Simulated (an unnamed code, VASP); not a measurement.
## One calculation of ZrTiGa5, two programs

```
Ga Zr Ti
1.0
     4.24757    0.00000    0.00000
     0.00000    4.24757    0.00000
     0.00000    0.00000    6.74614
Ga Zr Ti
5 1 1
Direct
  0.00000 0.50000 0.30480
  0.50000 0.00000 0.30480
  0.00000 0.50000 0.69520
  0.50000 0.00000 0.69520
  0.50000 0.50000 0.00000
  0.00000 0.00000 0.00000
  0.00000 0.00000 0.50000
```

Alike in both runs: task single point; functional r2SCAN; k mesh 8 × 8 × 5; no spin polarisation.

|  | VASP | unnamed code |
| --- | --- | --- |
| version | VASP 6.6.1 | unnamed code |
| potentials or method | VASP PAW PBE potentials, release 64 (Ga_d, Zr_sv, Ti_sv) | PAW plane waves |
| plane-wave cutoff (eV) | 520 | 500 |
| occupations | fermi-dirac, width 0.1 eV | fermi-dirac |
| valence electrons in the cell | 89 | 89 |

VASP gave:

```
pressure (GPa)                     : 3.8
rms of the force components (eV/Å) : 0.573
```

Task: Estimate the unnamed code's values.

Result: Pressure (GPa): 3.7; rms of the force components (eV/Å): 0.570.

VASP's potentials were made for PBE, not for r2SCAN.
